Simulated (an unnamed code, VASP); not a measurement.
# Two plane-wave programs on Cd2TeO

POSCAR

```
Cd2TeO
1.0
    4.2876095220      0.0000000000      0.0000000000
    0.0000000000      4.2876095220      0.0000000000
    0.0000000000      0.0000000000      5.5066354408
O Cd Te
1 2 1
Direct
    0.0000000000      0.0000000000      0.0000000000
    0.0000000000      0.5000000000      0.8398944356
    0.5000000000      0.0000000000      0.1601055644
    0.5000000000      0.5000000000      0.5000000000
```

File INCAR.step1:

```
  ALGO = Normal
  EDIFF = 1E-4
  ENCUT = 520
  GGA = PE
  ISMEAR = -1
  LASPH = True
  LCHARG = False
  LREAL = False
  LWAVE = True
  NBANDS = 26
  NELM = 80
  PREC = Accurate
  SIGMA = 0.02
```

Contents of INCAR.step2:

```
  ALGO = Normal
  EDIFF = 1E-7
  ENCUT = 520
  ISIF = 2
  ISMEAR = -1
  ISTART = 1
  LASPH = True
  LCHARG = True
  LELF = True
  LMIXTAU = True
  LREAL = False
  LVHAR = True
  LWAVE = False
  METAGGA = R2SCAN
  NBANDS = 26
  NELM = 80
  PREC = Accurate
  SIGMA = 0.02
```

KPOINTS

```
k-points
0
Gamma
  6 6 4
```

Input for the unnamed code:

```yaml
crystal:
  lattice:
    - [4.287609522, 0.0, 0.0]
    - [0.0, 4.287609522, 0.0]
    - [0.0, 0.0, 5.5066354408]
  atoms:
    - { symbol: O, position: [0.0, 0.0, 0.0] }
    - { symbol: Cd, position: [0.0, 0.5, 0.8398944356] }
    - { symbol: Te, position: [0.5, 0.5, 0.5] }
    - { symbol: Cd, position: [0.5, 0.0, 0.1601055644] }
kpoints:
  mp_grid: { grid: [6, 6, 4] }
hamiltonian:
  xc: r2scan
scf:
  occupations: { method: fermi_dirac, width: 0.02 }
  n_extra_bands: 5
output:
  forces: true
  stress: true
  eigenvalues: true
```

Alike in both runs: task single point; functional r2SCAN; k mesh 6 × 6 × 4; occupations fermi-dirac, width 0.02 eV; no spin polarisation.

```csv
,VASP,unnamed code
version,VASP 6.6.1,unnamed code
potentials or method,"VASP PAW PBE potentials, release 64 (O, Cd, Te)","plane waves, PAW"
plane-wave cutoff (eV),520,500
valence electrons in the cell,36,62
```

```csv
,VASP,unnamed code,unnamed code less VASP
pressure (GPa),-3.0,-3.4,-0.37
rms of the force components (eV/Å),0.051,0.034,-0.0163
```

VASP's potentials were made for PBE, not for r2SCAN. VASP's potentials hold 36 valence electrons a cell and the unnamed code's 62, so a difference there can come from the potentials and not from the codes.

Spin-orbit coupling is off throughout.

How long it took:

- unnamed code: 9.8 s of wall time on 2 threads of an Arm Neoverse V2, started by `dft run input.yaml --threads 2 --pin off --max-ram 2764MiB --backend cpu --events-out ev --progress --plain --runs-dir out`.

Each run was timed once on a shared host, so it is rough. A run may also have computed things that aren't shown. The unnamed code was a development build. These times show the scale of the cost.
